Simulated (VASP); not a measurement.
Here is a VASP 6.6.1 calculation.

File INCAR:

```
ALGO = Normal ; EDIFF = 1E-6
ENCUT = 500 ; GGA_COMPAT = False
ISIF = 2 ; ISMEAR = 0
LASPH = True ; LCHARG = False
LREAL = False ; LWAVE = False
NBANDS = 25 ; NELM = 120
PREC = Accurate ; SIGMA = 0.05
```

KPOINTS

```
k-points
0
Gamma
  4 4 4
```

The input POSCAR:

```
Na3SeI
1.0
    5.3077781092      0.0000000000      0.0000000000
    0.0000000000      5.3077781092      0.0000000000
    0.0000000000      0.0000000000      5.3077781092
I Se Na
1 1 3
Direct
    0.0000000000      0.0000000000      0.0000000000
    0.5000000000      0.5000000000      0.5000000000
    0.5000000000      0.5000000000      0.0000000000
    0.5000000000      0.0000000000      0.5000000000
    0.0000000000      0.5000000000      0.5000000000
```

Potentials or basis: VASP PAW LDA potentials, release 64 (I, Se, Na_pv).

Run with:

```bash
$ cat potpaw_LDA.64/I/POTCAR potpaw_LDA.64/Se/POTCAR potpaw_LDA.64/Na_pv/POTCAR > POTCAR
$ mpirun -np 1 vasp_std > vasp.out
```

(1) Predict the band gap on the k mesh.

(2) Predict the pressure.

Answers

(1) 2.25 eV.

(2) 0.3 GPa.

Caveat: spin-orbit coupling is left out, which moves the levels of the heavy elements.

Run time: the LDA single point behind this (5 atoms in its input) needed 30 s (wall time) on one MPI rank of Intel Xeon 8481C. The host was shared, so the time is rough.
